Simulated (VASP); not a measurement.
A run of VASP 6.6.1 is set up as follows.

Contents of INCAR:

```
SYSTEM = In3GaSbN
PREC = Accurate ; ENCUT = 520
EDIFF = 1E-7 ; ISMEAR = 0
SIGMA = 0.1 ; LREAL = .FALSE.
LASPH = .TRUE. ; NELM = 100
ALGO = Normal ; ISIF = 2
LWAVE = .FALSE. ; LCHARG = .FALSE.
GGA = PE ; NBANDS = 40
```

Contents of KPOINTS:

```
regular mesh
0
G
  4 4 4
  0 0 0
```

The input POSCAR:

```
In3GaSbN
1.0
    3.0839212800     -3.8843530100      0.0000000000
    3.0839212800      3.8843530100      0.0000000000
    0.0000000000      0.0000000000      6.1875521100
In Ga Sb N
3 1 1 1
Direct
    0.2407268600      0.7592731400      0.5000000000
    0.7592731400      0.2407268600      0.5000000000
    0.0000000000      0.0000000000      0.0000000000
    0.5000000000      0.5000000000      0.0000000000
    0.5000000000      0.5000000000      0.5000000000
    0.0000000000      0.0000000000      0.5000000000
```

Potentials or basis: VASP PAW PBE potentials, release 64 (In_d, Ga_d, Sb, N).

The run is started by

```bash
$ cat potpaw_PBE.64/In_d/POTCAR potpaw_PBE.64/Ga_d/POTCAR potpaw_PBE.64/Sb/POTCAR potpaw_PBE.64/N/POTCAR > POTCAR
$ mpirun -np 1 vasp_std > vasp.out
```

What does it give for the pressure?

33.1 GPa.

Predict the band gap on the k mesh.

zero (bands 31 and 32 overlap by 1.40 eV).

Predict the largest force.

16.309 eV/Å.

Forces on the atoms (eV/Å):
```
In    0.000  16.309   0.000
In    0.000 -16.309   0.000
In    0.000   0.000   0.000
Ga    0.000   0.000   0.000
Sb    0.000   0.000   0.000
N     0.000   0.000   0.000
```

Caveat: the stress differs along the axes, from 1 to 94 GPa; spin-orbit coupling is left out, which moves the levels of the heavy elements; forces of over 1 eV/Å act on the atoms, so gaps and moduli don't describe the material at rest.

Time and hardware: the PBE single point behind this (6 atoms in its input) needed 3.3 min on one MPI rank of Intel Xeon Platinum 8488C (Sapphire Rapids). The host was shared with other jobs.
